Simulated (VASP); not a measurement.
## Cr: single point with PBEsol

Cr:

```
Cr
1.0
    -1.40060    1.40060    1.40060
     1.40060   -1.40060    1.40060
     1.40060    1.40060   -1.40060
Cr
1
Cartesian
  0.0000 0.0000 0.0000
```

```json
{"Program": "VASP 6.6.1", "Task": "single point", "Functional": "PBEsol", "Potentials or basis": "VASP PAW PBE potentials, release 64 (Cr_pv)", "Cutoff": "520 eV", "k mesh": "20 × 20 × 20", "Occupations": "gaussian, width 0.1 eV", "Spin": "no spin polarisation"}
```

- Pressure: 3.5 GPa
- Band gap on the k mesh: zero (bands 6 and 7 overlap by 3.62 eV)

Levels at points of the mesh, in eV from the Fermi level:
| k point | band 3 | band 4 | band 5 | band 6 | band 7 | band 8 | band 9 | band 10 |
| --- | --- | --- | --- | --- | --- | --- | --- | --- |
| (0.00, 0.00, 0.00) | -42.53 | -8.08 | -0.99 | -0.99 | -0.99 | 1.17 | 1.17 | 7.10 |
| (0.50, 0.00, 0.00) | -42.54 | -4.73 | -2.66 | 1.19 | 1.22 | 1.54 | 3.05 | 7.10 |
| (0.50, 0.50, 0.50) | -43.27 | -4.68 | -4.68 | 2.63 | 2.63 | 2.63 | 7.10 | 11.01 |

It took 52 s on 1 thread of Intel Xeon 8259CL, with other jobs on the host, peak memory 0.15 GiB.

Caveat: the cell stands under pressure; an empty level that is flat over the whole mesh can mark a ghost state of the potentials, or a narrow d or f band; the PAW data sets were made with another functional, which shifts forces and pressure a little; the run has no spin polarisation. Spin polarisation is off, so any magnetic state and its effect on volume and gap are missing.
